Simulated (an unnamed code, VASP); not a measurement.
Two plane-wave programs on W

```
W
1.0
    -1.55352    1.55352    1.55352
     1.55352   -1.55352    1.55352
     1.55352    1.55352   -1.55352
W
1
Cartesian
  0.0000 0.0000 0.0000
```

Change from the starting cell: strain -0.015 along x and y, -0.015 along z, atoms carried along.

Alike in both runs: task single point; functional PBEsol; k mesh 26 × 26 × 26; occupations gaussian, width 0.15 eV; no spin polarisation.

```csv
,VASP,unnamed code
version,VASP 6.6.1,unnamed code
potentials or method,"VASP PAW PBE potentials, release 64 (W_sv)","scalar-relativistic, plane waves, PAW"
plane-wave cutoff (eV),520,420
valence electrons in the cell,14,14
```

VASP gave:

```
gap on the k mesh at the Fermi level (eV) : none
pressure (GPa)                            : 16.9
```

Estimate the unnamed code's values.

gap on the k mesh at the Fermi level (eV): none; pressure (GPa): 16.0.

VASP's potentials were made for PBE, not for PBEsol. A gap of «none» marks a metal or a gap that the smearing closes. With one functional, cell and mesh, what is left measures potentials, basis and numerics.

Neither program's run includes spin-orbit coupling.

Time and hardware:

- unnamed code: 6.6 s of wall time on 2 threads of an Intel Xeon at 2.5 GHz (Skylake/Cascade Lake), started by `dft run input.yaml --threads 2 --pin off --max-ram 5120MiB --backend cpu --events-out ev --progress --plain --runs-dir out`.

Each run was timed once on a shared host, so it is rough. A run may also have computed things that aren't shown. The unnamed code was a development build. These times show the scale of the cost.
